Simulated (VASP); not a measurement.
# PIr (F-43m) in VASP: single point with PBE

Aim: the single point of PIr with PBE.

Program: VASP 6.6.1. These are calculated values, not measurements. Logs are shortened: lines on timing, memory, paths and dates and some standing lists are left out, and cuts for length are marked.

### 1 The cell of the first run

Symmetry: F-43m, No. 216, cubic system. The conventional cell has a = 5.252 Å, b = 5.252 Å, c = 5.252 Å, α = 90.00°, β = 90.00°, γ = 90.00°. P (site symmetry -43m) has 4 Ir at 2.27 Å within 3.0 Å. Within 3.0 Å of Ir (site symmetry -43m) lie 4 P at 2.27 Å.

### 2 Single point, PBE

POSCAR reads:

```
PIr
1.0
    0.0000000000      2.6262035531      2.6262035531
    2.6262035531      0.0000000000      2.6262035531
    2.6262035531      2.6262035531      0.0000000000
P Ir
1 1
Direct
    0.2500000000      0.2500000000      0.2500000000
    0.0000000000      0.0000000000      0.0000000000
```

INCAR.step1 reads:

```
SYSTEM = PIr
PREC = Accurate ; ENCUT = 400
EDIFF = 1E-6 ; ISMEAR = 0
SIGMA = 0.1 ; LREAL = .False.
LASPH = .True. ; NELM = 120
ALGO = Normal ; ISIF = 2
LWAVE = .False. ; LCHARG = .True.
LMAXMIX = 4 ; GGA = PE
NBANDS = 14 ; GGA_COMPAT = .False.
NEDOS = 2001 ; LORBIT = 11
```

KPOINTS.step1 reads:

```
Automatic mesh
0
Gamma
  18 18 18
  0 0 0
```

INCAR.step2 reads:

```
SYSTEM = PIr
PREC = Accurate ; ENCUT = 400
EDIFF = 1E-6 ; ISMEAR = -5
SIGMA = 0.1 ; LREAL = .False.
LASPH = .True. ; NELM = 120
ALGO = Normal ; ISIF = 2
LWAVE = .False. ; LCHARG = .False.
LMAXMIX = 4 ; GGA = PE
LORBIT = 10 ; NBANDS = 14
NEDOS = 1001 ; ICHARG = 11
GGA_COMPAT = .False.
```

KPOINTS.step2 reads:

```
Automatic mesh
0
Gamma
  27 27 27
  0 0 0
```

Potentials or basis: VASP PAW PBE potentials, release 64 (P, Ir).

On the command line:

```console
cat potpaw_PBE.64/P/POTCAR potpaw_PBE.64/Ir/POTCAR > POTCAR
cp INCAR.step1 INCAR
cp KPOINTS.step1 KPOINTS
mpirun -np 1 vasp_std > vasp.out
cp INCAR.step2 INCAR
cp KPOINTS.step2 KPOINTS
mpirun -np 1 vasp_std > vasp.out
```

OUTCAR:

```text
SYSTEM = PIr
   PREC = Accurate
   ENCUT = 400
   EDIFF = 1E-6
   ISMEAR = -5
   LREAL = .False.
   LASPH = .True.
   NELM = 120
   ISIF = 2
   GGA = PE
   LORBIT = 10
   ICHARG = 11

 ion  position               nearest neighbor table
   1  0.250  0.250  0.250-   2 2.27   2 2.27   2 2.27   2 2.27
   2  0.000  0.000  0.000-   1 2.27   1 2.27   1 2.27   1 2.27

  LATTYP: Found a face centered cubic cell.
 ALAT       =     5.2524071062

  Lattice vectors:

 A1 = (   0.0000000000,   2.6262035531,   2.6262035531)
 A2 = (   2.6262035531,   0.0000000000,   2.6262035531)
 A3 = (   2.6262035531,   2.6262035531,   0.0000000000)

Analysis of symmetry for initial positions (statically):
=====================================================================
 Subroutine PRICEL returns:
 Original cell was already a primitive cell.

 Routine SETGRP: Setting up the symmetry group for a
 face centered cubic supercell.

 Subroutine GETGRP returns: Found 24 space group operations
 (whereof 24 operations were pure point group operations)
 out of a pool of 48 trial point group operations.

The static configuration has the point symmetry T_d .

Analysis of symmetry for dynamics (positions and initial velocities):
=====================================================================
 Subroutine PRICEL returns:
 Original cell was already a primitive cell.

 Routine SETGRP: Setting up the symmetry group for a
 face centered cubic supercell.

 Subroutine GETGRP returns: Found 24 space group operations
 (whereof 24 operations were pure point group operations)
 out of a pool of 48 trial point group operations.

The dynamic configuration has the point symmetry T_d .

 Subroutine INISYM returns: Found 24 space group operations
 (whereof 24 operations are pure point group operations),
 and found     1 'primitive' translations

----------------------------------------------------------------------------------------

                                     Primitive cell

  volume of cell :      36.2256

  direct lattice vectors                    reciprocal lattice vectors
     0.000000000  2.626203553  2.626203553    -0.190388898  0.190388898  0.190388898
     2.626203553  0.000000000  2.626203553     0.190388898 -0.190388898  0.190388898
     2.626203553  2.626203553  0.000000000     0.190388898  0.190388898 -0.190388898

  length of vectors
     3.714012682  3.714012682  3.714012682     0.329763244  0.329763244  0.329763244

  position of ions in fractional coordinates (direct lattice)
     0.250000000  0.250000000  0.250000000
     0.000000000  0.000000000  0.000000000

  ion indices of the primitive-cell ions
   primitive index   ion index
                 1           1
                 2           2

----------------------------------------------------------------------------------------

 KPOINTS: Automatic mesh

Automatic generation of k-mesh.
 Grid dimensions read from file:
 generate k-points for:   27   27   27

 Generating k-lattice:

  Cartesian coordinates                     Fractional coordinates (reciprocal lattice)
    -0.007051441  0.007051441  0.007051441     0.037037037  0.000000000  0.000000000
     0.007051441 -0.007051441  0.007051441     0.000000000  0.037037037  0.000000000
     0.007051441  0.007051441 -0.007051441     0.000000000  0.000000000  0.037037037

  Length of vectors
     0.012213453  0.012213453  0.012213453

  Shift w.r.t. Gamma in fractional coordinates (k-lattice)
     0.000000000  0.000000000  0.000000000

 TETIRR: Found   2653 inequivalent tetrahedra from   118098

 Subroutine IBZKPT returns following result:
 ===========================================

 Found    560 irreducible k-points:

 Following reciprocal coordinates:
            Coordinates               Weight
  0.000000  0.000000  0.000000      1.000000
  0.037037  0.000000  0.000000      8.000000
  0.074074  0.000000  0.000000      8.000000
  0.111111  0.000000  0.000000      8.000000
  0.148148  0.000000  0.000000      8.000000
  0.185185  0.000000  0.000000      8.000000
[... 16 lines left out ...]
  0.333333  0.037037  0.000000     24.000000
  0.370370  0.037037  0.000000     24.000000
 [... further k-points ...]
   k-points           NKPTS =    560   k-points in BZ     NKDIM =    560   number of bands    NBANDS=     14
   number of dos      NEDOS =   1001   number of ions     NIONS =      2
   total plane-waves  NPLWV =  13824
   dimension x,y,z NGX =    24 NGY =   24 NGZ =   24
   dimension x,y,z NGXF=    48 NGYF=   48 NGZF=   48
   ions per type =               1   1
   NGX,Y,Z   is equivalent  to a cutoff of  10.74, 10.74, 10.74 a.u.
   NGXF,Y,Z  is equivalent  to a cutoff of  21.49, 21.49, 21.49 a.u.
 SYSTEM =  PIr
   PREC   = accura    normal or accurate (medium, high low for compatibility)
   ISTART =      0    job   : 0-new  1-cont  2-samecut
   ICHARG =     11    charge: 1-file 2-atom 10-const
   ISPIN  =      1    spin polarized calculation?
   LNONCOLLINEAR =      F non collinear calculations
   LSORBIT =      F    spin-orbit coupling
   LASPH  =      T    aspherical Exc in radial PAW
   ENCUT  =  400.0 eV  29.40 Ry    5.42 a.u.   6.06  6.06  6.06*2*pi/ulx,y,z
   NELM   =    120;   NELMIN=  2; NELMDL=  0     # of ELM steps
   EDIFF  = 0.1E-05   stopping-criterion for ELM
   LREAL  =      F    real-space projection
   EDIFFG = 0.1E-04   stopping-criterion for IOM
   NSW    =      0    number of steps for IOM
   IBRION =     -1    ionic relax: 0-MD 1-quasi-New 2-CG
   NFREE  =      0    steps in history (QN), initial steepest desc. (CG)
   ISIF   =      2    stress and relaxation
   ISYM   =      2    0-nonsym 1-usesym 2-fastsym
   POTIM  = 0.5000    time-step for ionic-motion
   TEBEG  =    0.0;   TEEND  =   0.0 temperature during run
   PSTRESS=    0.0 pullay stress
   NELECT =      14.0000    total number of electrons
   NUPDOWN=      -1.0000    fix difference up-down
   EMIN   =  10.00;   EMAX   =-10.00  energy-range for DOS
   EFERMI =   0.00;   METHOD = LEGACY
   ISMEAR =    -5;   SIGMA  =   0.10  broadening in eV -4-tet -1-fermi 0-gaus
   EFERMI_NEDOS =   21; number of points for ismear=-14 and -15
   IALGO  =     38    algorithm
   IMIX   =      4    mixing-type and parameters
     AMIX     =   0.40;   BMIX     =  1.00
     AMIX_MAG =   1.60;   BMIX_MAG =  1.00
  volume/ion in A,a.u.               =      18.11       122.23
  Fermi-wavevector in a.u.,A,eV,Ry     =   1.192465  2.253433 19.347128  1.421974
  Thomas-Fermi vector in A             =   2.328503
   LORBIT       =     10    0 simple, 1 ext, 2 COOP (PROOUT), +10 PAW based schemes
   GGA     = PE    functional components
   LHFCALC =     F    Hartree Fock is set to
   AEXX    =    0.0000 exact exchange contribution
   IVDW    =     0    specifies the selected vdW correction
   LEPSILON=     F    determine dielectric tensor
   LRPA    =     F    only Hartree local field effects (RPA)
 non-spin polarized calculation
 Fermi weights with tetrahedron method with Bloechl corrections
  energy-cutoff  :      400.00
  volume of cell :       36.23
 maximum number of plane-waves:       680

 number of electron      14.0000001 magnetization

 Free energy of the ion-electron system (eV)
  ---------------------------------------------------
  ext. energy  EPLUGINS =         0.00000000
  ---------------------------------------------------
  free energy    TOTEN  =       -15.02119682 eV

  energy without entropy =      -15.02119682  energy(sigma->0) =      -15.02119682

 E-fermi :   6.8244     XC(G=0): -11.0778

 val. band max:        6.8267324566   @ k =  -0.4074   0.3704   0.0370
 cond. band min:       6.8086373024   @ k =  -0.2963   0.2963   0.0370
 fundamental gap:     -0.0180951543
 Fermi energy:         6.8244259445

 k-point     1 :       0.0000    0.0000    0.0000
  band No.  band energies     occupation
      1      -6.4255      2.00000
      2       1.0766      2.00000
      3       1.0766      2.00000
      4       1.0766      2.00000
      5       4.0011      2.00000
      6       4.0011      2.00000
      7      10.3707      0.00000
      8      11.8850      0.00000
      9      11.8850      0.00000
     10      11.8850      0.00000
     11      14.2761      0.00000
     12      14.2761      0.00000
     13      14.2761      0.00000
     14      19.9981      0.00000

 k-point     2 :       0.0370    0.0000    0.0000
  band No.  band energies     occupation
      1      -6.4081      2.00000
      2       1.0631      2.00000
      3       1.0852      2.00000
      4       1.0852      2.00000
      5       3.9969      2.00000
      6       3.9969      2.00000
      7      10.3883      0.00000
      8      11.7805      0.00000
      9      11.8580      0.00000
     10      11.8580      0.00000
     11      14.2565      0.00000
     12      14.3008      0.00000
     13      14.3008      0.00000
     14      20.0757      0.00000

 k-point     3 :       0.0741    0.0000    0.0000
  band No.  band energies     occupation
      1      -6.3563      2.00000
      2       1.0243      2.00000
      3       1.1104      2.00000
      4       1.1104      2.00000
      5       3.9853      2.00000
      6       3.9853      2.00000
      7      10.4039      0.00000
      8      11.5228      0.00000
      9      11.7761      0.00000
     10      11.7761      0.00000
     11      14.2067      0.00000
     12      14.3745      0.00000
     13      14.3745      0.00000
     14      20.2465      0.00000

 k-point     4 :       0.1111    0.0000    0.0000
  band No.  band energies     occupation
      1      -6.2719      2.00000
      2       0.9654      2.00000
      3       1.1501      2.00000
      4       1.1501      2.00000
      5       3.9700      2.00000
      6       3.9700      2.00000
      7      10.2576      0.00000
      8      11.3129      0.00000
      9      11.6383      0.00000
     10      11.6383      0.00000
     11      14.1490      0.00000
     12      14.4952      0.00000
     13      14.4952      0.00000
     14      20.3580      0.00000

 k-point     5 :       0.1481    0.0000    0.0000
  band No.  band energies     occupation
      1      -6.1577      2.00000
      2       0.8943      2.00000
      3       1.2012      2.00000
      4       1.2012      2.00000
      5       3.9563      2.00000
      6       3.9563      2.00000
      7       9.7957      0.00000
      8      11.3408      0.00000
      9      11.4456      0.00000
     10      11.4456      0.00000
     11      14.1150      0.00000
[... 276 lines left out ...]
 k-point    22 :       0.2963    0.0370    0.0000
  band No.  band energies     occupation
      1      -5.5535      2.00000
      2       0.6654      2.00000
      3       1.4106      2.00000
      4       1.4296      2.00000
      5       3.9275      2.00000
      6       4.1056      2.00000
      7       7.2215     -0.14920
      8      10.1365      0.00000
      9      10.5027      0.00000
     10      11.8739      0.00000
     11      14.8329      0.00000
     12      15.2207      0.00000
     13      15.5419      0.00000
     14      19.6773      0.00000

 k-point    23 :       0.3333    0.0370    0.0000
  band No.  band energies     occupation
      1      -5.3792      2.00000
      2       0.6528      2.00000
      3       1.4526      2.00000
      4       1.4725      2.00000
      5       3.9925      2.00000
      6       4.1669      2.00000
      7       6.5488      2.00178
      8       9.8426      0.00000
      9      10.1811      0.00000
     10      11.8416      0.00000
     11      15.2935      0.00000
     12      15.4397      0.00000
     13      15.6992      0.00000
     14      19.7632      0.00000

 k-point    24 :       0.3704    0.0370    0.0000
  band No.  band energies     occupation
      1      -5.2177      2.00000
      2       0.6664      2.00000
      3       1.4838      2.00000
      4       1.5047      2.00000
      5       4.0773      2.00000
      6       4.2377      2.00000
      7       5.9435      2.00000
      8       9.5746      0.00000
      9       9.8647      0.00000
     10      11.7852      0.00000
     11      15.5582      0.00000
     12      15.8240      0.00000
     13      15.8886      0.00000
     14      19.8598      0.00000

 [... further k-points ...]

------------------------ aborting loop because EDIFF is reached ----------------------------------------

  FORCE on cell =-STRESS in cart. coord.  units (eV):
  Direction    XX          YY          ZZ          XY          YZ          ZX
  --------------------------------------------------------------------------------------
  -------------------------------------------------------------------------------------
  Total        0.1063928      0.1063928      0.1063928     -0.0000000     -0.0000000      0.0000000
  in kB        4.7055207      4.7055207      4.7055207     -0.0000000     -0.0000000      0.0000000
  external PRESSURE =       4.7055207 kB  Pullay stress =       0.0000000 kB

 VOLUME and BASIS-vectors are now :
 -----------------------------------------------------------------------------
  energy-cutoff  :      400.00
  volume of cell :       36.23
      direct lattice vectors                 reciprocal lattice vectors
     0.000000000  2.626203553  2.626203553    -0.190388898  0.190388898  0.190388898
     2.626203553  0.000000000  2.626203553     0.190388898 -0.190388898  0.190388898
     2.626203553  2.626203553  0.000000000     0.190388898  0.190388898 -0.190388898

 POSITION                                       TOTAL-FORCE (eV/Angst)
 -----------------------------------------------------------------------------------
      1.31310      1.31310      1.31310         0.000000      0.000000      0.000000
      0.00000      0.00000      0.00000        -0.000000     -0.000000     -0.000000
 -----------------------------------------------------------------------------------
    total drift:                                0.000000      0.000000      0.000000

  FREE ENERGIE OF THE ION-ELECTRON SYSTEM (eV)
  ---------------------------------------------------
  free  energy   TOTEN  =       -15.0211968178 eV

  energy  without entropy=      -15.0211968178  energy(sigma->0) =      -15.02119682

 total charge

# of ion       s       p       d       tot
------------------------------------------
    1        1.023   1.427   0.000   2.450
    2        0.764   0.574   7.253   8.591
--------------------------------------------------
tot          1.787   2.002   7.253  11.041
```

Run time: 1.9 min. Hardware: 1 thread of Intel Xeon 8481C, shared host; peak memory 0.3 GiB.

What came out:

- Valence electrons inside the program's atomic spheres: P 2.45; Ir 8.59

Caveat: spin-orbit coupling is left out, which moves the levels of the heavy elements.
